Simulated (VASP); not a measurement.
# Rh12O in VASP: single point with PBE

Aim: the single point of Rh12O with PBE.

Everything below comes from runs of VASP 6.6.1. Logs are shortened: lines on timing, memory, paths and dates and some standing lists are left out, and cuts for length are marked.

## (1) The cell of the first run

The cell holds a slab with vacuum, 13 atoms: a = 5.417 Å, b = 5.417 Å, c = 19.174 Å, α = 90.00°, β = 90.00°, γ = 90.00°.

## (2) Single point, PBE

The input, INCAR:

```
SYSTEM = Rh12O
PREC = Accurate
ENCUT = 520
EDIFF = 1E-6
ISMEAR = 0
SIGMA = 0.1
LREAL = .FALSE.
LASPH = .TRUE.
NELM = 60
ALGO = Normal
ISIF = 2
LWAVE = .FALSE.
LCHARG = .TRUE.
LDIPOL = .TRUE.
IDIPOL = 3
DIPOL = 0.5 0.5 0.318
GGA = PE
LVHAR = .TRUE.
LVACPOTAV = .TRUE.
NBANDS = 105
KPAR = 2
```

The input, KPOINTS:

```
Automatic mesh
0
G
  5 5 1
  0 0 0
```

The input, POSCAR:

```
Rh12O
1.0
    5.4165863251      0.0000000000      0.0000000000
    0.0000000000      5.4165863251      0.0000000000
    0.0000000000      0.0000000000     19.1737394690
Rh O
12 1
Direct
    0.2500000000      0.2500000000      0.2086186686
    0.2500000000      0.7500000000      0.2086186686
    0.7500000000      0.2500000000      0.2086186686
    0.7500000000      0.7500000000      0.2086186686
    0.0000000000      0.0000000000      0.3044995961
    0.0000000000      0.5000000000      0.3044995961
    0.5000000000      0.0000000000      0.3044995961
    0.5000000000      0.5000000000      0.3044995961
    0.2500000000      0.2500000000      0.4002213278
    0.2500000000      0.7500000000      0.4002213278
    0.7500000000      0.2500000000      0.4002213278
    0.7500000000      0.7500000000      0.4002213278
    0.2500000000      0.4166666667      0.4806434679
```

Potentials or basis: VASP PAW PBE potentials, release 64 (Rh_pv, O).

Command:

```
$ cat potpaw_PBE.64/Rh_pv/POTCAR potpaw_PBE.64/O/POTCAR > POTCAR
$ mpirun -np 2 vasp_std > vasp.out
```

OUTCAR:

```text
SYSTEM = Rh12O
   PREC = Accurate
   ENCUT = 520
   EDIFF = 1E-6
   ISMEAR = 0
   LREAL = .FALSE.
   LASPH = .TRUE.
   NELM = 60
   ISIF = 2
   GGA = PE

 ion  position               nearest neighbor table
   1  0.250  0.250  0.209-   5 2.65   6 2.65   7 2.65   8 2.65   2 2.71   3 2.71   2 2.71   3 2.71

   2  0.250  0.750  0.209-   5 2.65   6 2.65   7 2.65   8 2.65   1 2.71   4 2.71   1 2.71   4 2.71

   3  0.750  0.250  0.209-   5 2.65   6 2.65   7 2.65   8 2.65   1 2.71   4 2.71   4 2.71   1 2.71

   4  0.750  0.750  0.209-   5 2.65   6 2.65   7 2.65   8 2.65   2 2.71   3 2.71   3 2.71   2 2.71

   5  0.000  0.000  0.304-   9 2.65  10 2.65  11 2.65  12 2.65   1 2.65   2 2.65   3 2.65   4 2.65
                             6 2.71   7 2.71   6 2.71   7 2.71
   6  0.000  0.500  0.304-   9 2.65  10 2.65  11 2.65  12 2.65   1 2.65   2 2.65   3 2.65   4 2.65
                             5 2.71   8 2.71   5 2.71   8 2.71
   7  0.500  0.000  0.304-   9 2.65  10 2.65  11 2.65  12 2.65   1 2.65   2 2.65   3 2.65   4 2.65
                             5 2.71   8 2.71   8 2.71   5 2.71
   8  0.500  0.500  0.304-   9 2.65  10 2.65  11 2.65  12 2.65   1 2.65   2 2.65   3 2.65   4 2.65
                             6 2.71   7 2.71   7 2.71   6 2.71
   9  0.250  0.250  0.400-  13 1.79   6 2.65   7 2.65   8 2.65   5 2.65  11 2.71  10 2.71  10 2.71
                            11 2.71
  10  0.250  0.750  0.400-  13 2.37   6 2.65   7 2.65   8 2.65   5 2.65  12 2.71   9 2.71   9 2.71
                            12 2.71
  11  0.750  0.250  0.400-   5 2.65   6 2.65   7 2.65   8 2.65   9 2.71  12 2.71  12 2.71   9 2.71

  12  0.750  0.750  0.400-   5 2.65   6 2.65   7 2.65   8 2.65  10 2.71  11 2.71  11 2.71  10 2.71

  13  0.250  0.417  0.481-   9 1.79  10 2.37

  LATTYP: Found a simple tetragonal cell.
 ALAT       =     5.4165863251
 C/A-ratio  =     3.5398197902

  Lattice vectors:

 A1 = (   5.4165863251,   0.0000000000,   0.0000000000)
 A2 = (   0.0000000000,   5.4165863251,   0.0000000000)
 A3 = (   0.0000000000,   0.0000000000,  19.1737394690)

Analysis of symmetry for initial positions (statically):
=====================================================================
 Subroutine PRICEL returns:
 Original cell was already a primitive cell.

 Routine SETGRP: Setting up the symmetry group for a
 simple tetragonal supercell.

 Subroutine GETGRP returns: Found  2 space group operations
 (whereof  1 operations were pure point group operations)
 out of a pool of 16 trial point group operations.

The static configuration has the point symmetry C_1 .
 The point group associated with its full space group is C_1h.

Analysis of symmetry for dynamics (positions and initial velocities):
=====================================================================
 Subroutine PRICEL returns:
 Original cell was already a primitive cell.

 Routine SETGRP: Setting up the symmetry group for a
 simple tetragonal supercell.

 Subroutine GETGRP returns: Found  2 space group operations
 (whereof  1 operations were pure point group operations)
 out of a pool of 16 trial point group operations.

The dynamic configuration has the point symmetry C_1 .
 The point group associated with its full space group is C_1h.

 Subroutine INISYM returns: Found  2 space group operations
 (whereof  1 operations are pure point group operations),
 and found     1 'primitive' translations

----------------------------------------------------------------------------------------

                                     Primitive cell

  volume of cell :     562.5462

  direct lattice vectors                    reciprocal lattice vectors
     5.416586325  0.000000000  0.000000000     0.184618123  0.000000000  0.000000000
     0.000000000  5.416586325  0.000000000     0.000000000  0.184618123  0.000000000
     0.000000000  0.000000000 19.173739469     0.000000000  0.000000000  0.052154667

  length of vectors
     5.416586325  5.416586325 19.173739469     0.184618123  0.184618123  0.052154667

  position of ions in fractional coordinates (direct lattice)
     0.250000000  0.250000000  0.208618669
     0.250000000  0.750000000  0.208618669
     0.750000000  0.250000000  0.208618669
     0.750000000  0.750000000  0.208618669
     0.000000000  0.000000000  0.304499596
     0.000000000  0.500000000  0.304499596
     0.500000000  0.000000000  0.304499596
     0.500000000  0.500000000  0.304499596
     0.250000000  0.250000000  0.400221328
     0.250000000  0.750000000  0.400221328
     0.750000000  0.250000000  0.400221328
     0.750000000  0.750000000  0.400221328
     0.250000000  0.416666667  0.480643468

  ion indices of the primitive-cell ions
   primitive index   ion index
                 1           1
                 2           2
                 3           3
                 4           4
                 5           5
                 6           6
                 7           7
                 8           8
                 9           9
                10          10
                11          11
                12          12
                13          13

----------------------------------------------------------------------------------------

 KPOINTS: Automatic mesh

Automatic generation of k-mesh.
 Grid dimensions read from file:
 generate k-points for:    5    5    1

 Generating k-lattice:

  Cartesian coordinates                     Fractional coordinates (reciprocal lattice)
     0.036923625  0.000000000  0.000000000     0.200000000  0.000000000  0.000000000
     0.000000000  0.036923625  0.000000000     0.000000000  0.200000000  0.000000000
     0.000000000  0.000000000  0.052154667     0.000000000  0.000000000  1.000000000

  Length of vectors
     0.036923625  0.036923625  0.052154667

  Shift w.r.t. Gamma in fractional coordinates (k-lattice)
     0.000000000  0.000000000  0.000000000

 Subroutine IBZKPT returns following result:
 ===========================================

 Found      9 irreducible k-points:

 Following reciprocal coordinates:
            Coordinates               Weight
  0.000000  0.000000  0.000000      1.000000
  0.200000  0.000000  0.000000      2.000000
  0.000000  0.200000  0.000000      2.000000
  0.400000  0.000000  0.000000      2.000000
  0.000000  0.400000  0.000000      2.000000
  0.200000  0.200000  0.000000      4.000000
  0.400000  0.200000  0.000000      4.000000
 -0.200000  0.400000  0.000000      4.000000
  0.400000  0.400000  0.000000      4.000000
   k-points           NKPTS =      9   k-points in BZ     NKDIM =      9   number of bands    NBANDS=    105
   number of dos      NEDOS =    301   number of ions     NIONS =     13
   total plane-waves  NPLWV = 230400
   dimension x,y,z NGX =    40 NGY =   40 NGZ =  144
   dimension x,y,z NGXF=    80 NGYF=   80 NGZF=  288
   ions per type =              12   1
   NGX,Y,Z   is equivalent  to a cutoff of  12.28, 12.28, 12.49 a.u.
   NGXF,Y,Z  is equivalent  to a cutoff of  24.55, 24.55, 24.97 a.u.
 SYSTEM =  Rh12O
   PREC   = accura    normal or accurate (medium, high low for compatibility)
   ISTART =      0    job   : 0-new  1-cont  2-samecut
   ICHARG =      2    charge: 1-file 2-atom 10-const
   ISPIN  =      1    spin polarized calculation?
   LNONCOLLINEAR =      F non collinear calculations
   LSORBIT =      F    spin-orbit coupling
   LASPH  =      T    aspherical Exc in radial PAW
   ENCUT  =  520.0 eV  38.22 Ry    6.18 a.u.  10.07 10.07 35.65*2*pi/ulx,y,z
   NELM   =     60;   NELMIN=  2; NELMDL= -5     # of ELM steps
   EDIFF  = 0.1E-05   stopping-criterion for ELM
   LREAL  =      F    real-space projection
   EDIFFG = 0.1E-04   stopping-criterion for IOM
   NSW    =      0    number of steps for IOM
   IBRION =     -1    ionic relax: 0-MD 1-quasi-New 2-CG
   NFREE  =      0    steps in history (QN), initial steepest desc. (CG)
   ISIF   =      2    stress and relaxation
   ISYM   =      2    0-nonsym 1-usesym 2-fastsym
   POTIM  = 0.5000    time-step for ionic-motion
   TEBEG  =    0.0;   TEEND  =   0.0 temperature during run
   PSTRESS=    0.0 pullay stress
   NELECT =     186.0000    total number of electrons
   NUPDOWN=      -1.0000    fix difference up-down
   EMIN   =  10.00;   EMAX   =-10.00  energy-range for DOS
   EFERMI =   0.00;   METHOD = LEGACY
   ISMEAR =     0;   SIGMA  =   0.10  broadening in eV -4-tet -1-fermi 0-gaus
   EFERMI_NEDOS =   21; number of points for ismear=-14 and -15
   IALGO  =     38    algorithm
   IMIX   =      4    mixing-type and parameters
     AMIX     =   0.40;   BMIX     =  1.00
     AMIX_MAG =   1.60;   BMIX_MAG =  1.00
  volume/ion in A,a.u.               =      43.27       292.02
  Fermi-wavevector in a.u.,A,eV,Ry     =   1.132035  2.139235 17.435902  1.281503
  Thomas-Fermi vector in A             =   2.268735
   LORBIT       =      0    0 simple, 1 ext, 2 COOP (PROOUT), +10 PAW based schemes
   GGA     = PE    functional components
   LHFCALC =     F    Hartree Fock is set to
   AEXX    =    0.0000 exact exchange contribution
   IVDW    =     0    specifies the selected vdW correction
   LEPSILON=     F    determine dielectric tensor
   LRPA    =     F    only Hartree local field effects (RPA)
 non-spin polarized calculation
 Gauss-broadening in eV      SIGMA  =   0.10
  energy-cutoff  :      520.00
  volume of cell :      562.55
 maximum number of plane-waves:     15180
   NGX = 21   NGY = 21   NGZ = 71

 dipolmoment           0.000000      0.000000     -0.035668 electrons x Angstroem

 number of electron     186.0000092 magnetization

 dipolmoment           0.000000      0.000000      0.155184 electrons x Angstroem

 Free energy of the ion-electron system (eV)
  ---------------------------------------------------
  ext. energy  EPLUGINS =         0.00000000
  ---------------------------------------------------
  free energy    TOTEN  =       -84.83875013 eV

  energy without entropy =      -84.75824914  energy(sigma->0) =      -84.79849964

 E-fermi :  -0.1686     XC(G=0):  -5.2616

 val. band max:       -0.1990704599   @ k =   0.0000   0.0000   0.0000
 cond. band min:      -0.1348863446   @ k =   0.4000   0.2000   0.0000
 fundamental gap:      0.0641841153
 Fermi energy:        -0.1686220125

 k-point     1 :       0.0000    0.0000    0.0000
  band No.  band energies     occupation
      1     -47.8961      2.00000
      2     -47.2595      2.00000
      3     -47.2489      2.00000
      4     -47.2216      2.00000
      5     -47.1853      2.00000
      6     -47.1297      2.00000
[... 97 lines left out ...]
    104       1.7205      0.00000
    105       1.8474      0.00000

 k-point     2 :       0.2000    0.0000    0.0000
  band No.  band energies     occupation
      1     -47.8952      2.00000
      2     -47.2506      2.00000
      3     -47.2390      2.00000
      4     -47.1955      2.00000
      5     -47.1623      2.00000
      6     -47.1294      2.00000
[... 748 lines left out ...]
 k-point     9 :       0.4000    0.4000    0.0000
  band No.  band energies     occupation
      1     -47.8863      2.00000
      2     -47.1928      2.00000
      3     -47.1704      2.00000
      4     -47.0794      2.00000
      5     -47.0603      2.00000
      6     -47.0451      2.00000
[... 97 lines left out ...]
    104       0.8546      0.00000
    105       1.2698      0.00000

------------------------ aborting loop because EDIFF is reached ----------------------------------------

  FORCE on cell =-STRESS in cart. coord.  units (eV):
  Direction    XX          YY          ZZ          XY          YZ          ZX
  --------------------------------------------------------------------------------------
  -------------------------------------------------------------------------------------
  Total       -5.0426952     -7.4235191      1.2587504      0.0000000      2.3981159      0.0000000
  in kB      -14.3620071    -21.1427879      3.5850238      0.0000000      6.8300296      0.0000000
  external PRESSURE =     -10.6399237 kB  Pullay stress =       0.0000000 kB

 VOLUME and BASIS-vectors are now :
 -----------------------------------------------------------------------------
  energy-cutoff  :      520.00
  volume of cell :      562.55
      direct lattice vectors                 reciprocal lattice vectors
     5.416586325  0.000000000  0.000000000     0.184618123  0.000000000  0.000000000
     0.000000000  5.416586325  0.000000000     0.000000000  0.184618123  0.000000000
     0.000000000  0.000000000 19.173739469     0.000000000  0.000000000  0.052154667

 POSITION                                       TOTAL-FORCE (eV/Angst)
 -----------------------------------------------------------------------------------
      1.35415      1.35415      4.00000         0.000000     -0.053125      0.135804
      1.35415      4.06244      4.00000         0.000000      0.017446      0.006835
      4.06244      1.35415      4.00000         0.000000     -0.000254      0.029332
      4.06244      4.06244      4.00000         0.000000     -0.257059     -0.135055
      0.00000      0.00000      5.83840         0.108976      0.109538      0.100830
      0.00000      2.70829      5.83840        -0.149270     -0.014463     -0.479812
      2.70829      0.00000      5.83840        -0.108976      0.109538      0.100830
      2.70829      2.70829      5.83840         0.149270     -0.014463     -0.479812
      1.35415      1.35415      7.67374         0.000000     -0.559508      0.028742
      1.35415      4.06244      7.67374         0.000000     -0.389526      0.788913
      4.06244      1.35415      7.67374         0.000000     -0.168222     -0.052780
      4.06244      4.06244      7.67374         0.000000      0.136051     -0.129241
      1.35415      2.25691      9.21573         0.000000      1.084048      0.085415
 -----------------------------------------------------------------------------------
    total drift:                                0.000000      0.000368      0.000109

  FREE ENERGIE OF THE ION-ELECTRON SYSTEM (eV)
  ---------------------------------------------------
  free  energy   TOTEN  =       -84.8387501330 eV

  energy  without entropy=      -84.7582491389  energy(sigma->0) =      -84.79849964

 vacuum level on the upper side and lower side of the slab         5.711         4.754
```

Run time: 9.9 min. Hardware: 2 MPI ranks of Intel Xeon Platinum 8488C (Sapphire Rapids), shared host; peak memory 0.7 GiB.

Results:

| Quantity | Value |
| --- | --- |
| Free energy | -84.8388 eV |
| Largest force | 1.087 eV/Å |
| Band gap on the k mesh | zero (bands 93 and 94 overlap by 0.70 eV) |

Forces on the atoms (eV/Å):
```
Rh   0.000 -0.053  0.136
Rh   0.000  0.017  0.007
Rh   0.000  0.000  0.029
Rh   0.000 -0.257 -0.135
Rh   0.109  0.110  0.101
Rh  -0.149 -0.014 -0.480
Rh  -0.109  0.110  0.101
Rh   0.149 -0.014 -0.480
Rh   0.000 -0.560  0.029
Rh   0.000 -0.390  0.789
Rh   0.000 -0.168 -0.053
Rh   0.000  0.136 -0.129
O    0.000  1.084  0.085
```

The gap in the log of VASP goes by the Fermi energy; the results here count the filled bands.